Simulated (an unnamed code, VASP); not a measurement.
# CrO2: VASP beside the unnamed code

```xyz
6
Lattice="4.4439 0.0000 0.0000 0.0000 4.4439 0.0000 0.0000 0.0000 2.9217" Properties=species:S:1:pos:R:3 pbc="T T T"
Cr    0.0000    0.0000    0.0000
Cr    2.2220    2.2220    1.4609
O     1.3494    1.3494    0.0000
O     0.8725    3.5714    1.4609
O     3.0945    3.0945    0.0000
O     3.5714    0.8725    1.4609
```

Alike in both runs: task single point; functional PBE; k mesh 6 × 6 × 10; occupations gaussian, width 0.05 eV; collinear spin.

|  | VASP | unnamed code |
| --- | --- | --- |
| version | VASP 6.6.1 | unnamed code |
| potentials or method | VASP PAW PBE potentials, release 64 (Cr_pv, O) | scalar-relativistic, plane waves, PAW |
| plane-wave cutoff (eV) | 520 | 420 |
| valence electrons in the cell | 48 | 52 |

```tsv
	VASP	unnamed code	unnamed code less VASP
gap on the k mesh at the Fermi level (eV)	none	none	-
pressure (GPa)	-0.4	-0.8	-0.40
traceless stress, the component that is largest in VASP (GPa)	-2.23	-2.33	-0.100
rms of the force components (eV/Å)	0.072	0.078	+0.0057
net moment per atom (μB)	0.00	0.00	0.000
size of the moment on the site where the two differ most (μB)	1.81	1.53	-0.284
```

Site moments also hang on the region over which each program counts them. Atom by atom the forces differ by 0.006 eV/Å (rms over components). A gap of «none» marks a metal or a gap that the smearing closes. VASP's potentials hold 48 valence electrons a cell and the unnamed code's 52, so a difference there can come from the potentials and not from the codes.

Cost of the runs:

|  | VASP | unnamed code |
| --- | --- | --- |
| wall time | not given | 8.8 s |
| run on | 1 core | 4 threads |
| processor | Intel Xeon Platinum 8259CL (Skylake/Cascade Lake) | Arm Neoverse V1 |
| launch command | `mpirun -np 1 vasp_std > vasp.out` | `dft run input.yaml --threads 4 --pin off --max-ram 10240MiB --backend cpu --events-out ev --progress --plain --runs-dir out` |

Each run was timed once on a shared host, so it is rough. A run may also have computed things that aren't shown. The unnamed code was a development build. These times show the scale of the cost.
